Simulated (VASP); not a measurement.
## Co: single point with r2SCAN

The system is Co.

```
CELL_PARAMETERS angstrom
2.50710 0.00000 0.00000
-1.25355 2.17121 0.00000
0.00000 0.00000 4.06860
ATOMIC_POSITIONS crystal
Co 0.33333 0.66667 0.25000
Co 0.66667 0.33333 0.75000
```

```
Program             : VASP 6.6.1
Task                : single point
Functional          : r2SCAN
Potentials or basis : VASP PAW PBE potentials, release 64 (Co)
Cutoff              : 520 eV
k mesh              : 13 × 13 × 7
Occupations         : fermi-dirac, width 0.1 eV
Spin                : collinear spin, ferromagnetic start
Starting moments    : [1.555, 1.555] μB
Fixed moment        : 3.11 μB
```

| Quantity | Value |
| --- | --- |
| Pressure | -12.2 GPa |
| Net moment | 3.11 μB per cell |
| Site moments | Co +1.64 μB |
| Valence electrons inside the program's atomic spheres | Co 8.26 |

Stress tensor (GPa, compression positive):
```
-11.61   0.00   0.00
  0.00 -11.61   0.00
  0.00   0.00 -13.54
```

Run time: 3.8 min on 1 thread of AMD EPYC 7R13 Processor (Zen 3), on a shared host, peak memory 0.16 GiB.

Caveat: the cell stands under tension; the PAW data sets were made with another functional, which shifts forces and pressure a little; the total moment is fixed, so each spin has its own Fermi level and the state may be an excited one.
